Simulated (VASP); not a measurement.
# FeCo: single point with r2SCAN

The system is FeCo.

```xyz
2
Lattice="2.8383 0.0000 0.0000 0.0000 2.8383 0.0000 0.0000 0.0000 2.8383" Properties=species:S:1:pos:R:3 pbc="T T T"
Fe    1.4191    1.4191    1.4191
Co    0.0000    0.0000    0.0000
```

| Quantity | Value |
| --- | --- |
| Program | VASP 6.6.1 |
| Task | single point |
| Functional | r2SCAN |
| Potentials or basis | VASP PAW PBE potentials, release 64 (Fe, Co) |
| Cutoff | 660 eV |
| k mesh | 14 × 14 × 14 |
| Occupations | gaussian, width 0.1 eV |
| Spin | collinear spin, ferromagnetic start |
| Starting moments | [3.43, 2.16] μB |
| Dipole correction | no |
| Further INCAR settings | ALGO = Normal; EDIFF = 1e-06; NBANDS = 20 |

```
Pressure                                              : -0.5 GPa
Net moment                                            : 4.80 μB per cell
Site moments                                          : Fe +3.04; Co +1.88 μB
Valence electrons inside the program's atomic spheres : Fe 7.15; Co 8.29
```

Levels at points of the mesh, in eV from the Fermi level:
Spin up:
| k point | band 7 | band 8 | band 9 | band 10 | band 11 | band 12 | band 13 | band 14 | band 15 | band 16 |
| --- | --- | --- | --- | --- | --- | --- | --- | --- | --- | --- |
| (0.00, 0.00, 0.00) | -3.00 | -3.00 | -1.74 | -1.74 | -1.74 | 9.25 | 9.25 | 9.25 | 14.68 | 14.68 |
| (0.50, 0.00, 0.00) | -3.23 | -3.23 | -3.18 | -2.61 | -1.55 | -1.46 | 16.24 | 16.24 | 16.46 | 16.46 |
| (0.50, 0.50, 0.00) | -2.82 | -2.80 | -1.51 | -1.51 | -0.35 | -0.35 | 5.81 | 6.06 | 18.26 | 18.26 |
| (0.50, 0.50, 0.50) | -2.88 | -2.88 | -2.77 | -2.77 | 7.55 | 7.55 | 7.55 | 7.56 | 7.56 | 7.56 |
Spin down:
| k point | band 3 | band 4 | band 5 | band 6 | band 7 | band 8 | band 9 | band 10 |
| --- | --- | --- | --- | --- | --- | --- | --- | --- |
| (0.00, 0.00, 0.00) | -3.54 | -1.30 | -1.30 | -1.30 | 1.41 | 1.41 | 1.68 | 1.68 |
| (0.50, 0.00, 0.00) | -1.39 | -1.39 | -1.27 | -0.98 | -0.56 | -0.20 | -0.20 | 0.89 |
| (0.50, 0.50, 0.00) | -2.52 | -2.52 | -0.78 | -0.78 | 1.08 | 1.12 | 1.36 | 1.87 |
| (0.50, 0.50, 0.50) | -3.09 | -2.52 | -2.52 | -2.52 | 1.40 | 1.40 | 2.03 | 2.03 |

Wall time 6 min on 1 thread of Intel(R) Xeon(R) Platinum 8259CL CPU @ 2.50GHz (Skylake/Cascade Lake), with other jobs on the host, peak memory 0.25 GiB.

Caveat: the PAW data sets were made with another functional, which shifts forces and pressure a little.
